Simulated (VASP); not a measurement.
# Sr2Sc: single point with PBE

Sr2Sc:

```
Sr Sc
1.0
     0.00000    5.03284    5.03284
     5.03284    0.00000    5.03284
     5.03284    5.03284    0.00000
Sr Sc
4 2
Direct
  0.12500 0.12500 0.12500
  0.62500 0.12500 0.12500
  0.12500 0.12500 0.62500
  0.12500 0.62500 0.12500
  0.50000 0.50000 0.50000
  0.75000 0.75000 0.75000
```

```
Program             : VASP 6.6.1
Task                : single point
Functional          : PBE
Potentials or basis : VASP PAW PBE potentials, release 64 (Sr_sv, Sc_sv)
Cutoff              : 500 eV
k mesh              : 8 × 8 × 8
Occupations         : gaussian, width 0.1 eV
Spin                : no spin polarisation
```

- Pressure: 0.0 GPa
- Band gap on the k mesh: zero (bands 31 and 32 overlap by 0.34 eV)

Levels at points of the mesh, in eV from the Fermi level:
| k point | band 27 | band 28 | band 29 | band 30 | band 31 | band 32 | band 33 | band 34 | band 35 | band 36 |
| --- | --- | --- | --- | --- | --- | --- | --- | --- | --- | --- |
| (0.00, 0.00, 0.00) | -0.59 | -0.59 | -0.59 | -0.20 | -0.20 | -0.20 | 0.13 | 0.13 | 0.17 | 0.17 |
| (0.50, 0.00, 0.00) | -1.19 | -0.58 | -0.58 | 0.00 | 0.00 | 0.01 | 0.27 | 0.27 | 0.29 | 0.29 |
| (0.50, 0.50, 0.00) | -1.16 | -1.16 | -0.60 | -0.60 | 0.14 | 0.14 | 0.21 | 0.21 | 0.30 | 0.30 |

Wall time 5.3 min on 4 MPI ranks on Intel(R) Xeon(R) Platinum 8375C CPU @ 2.90GHz (Ice Lake), on a shared host, peak memory 0.77 GiB a rank.
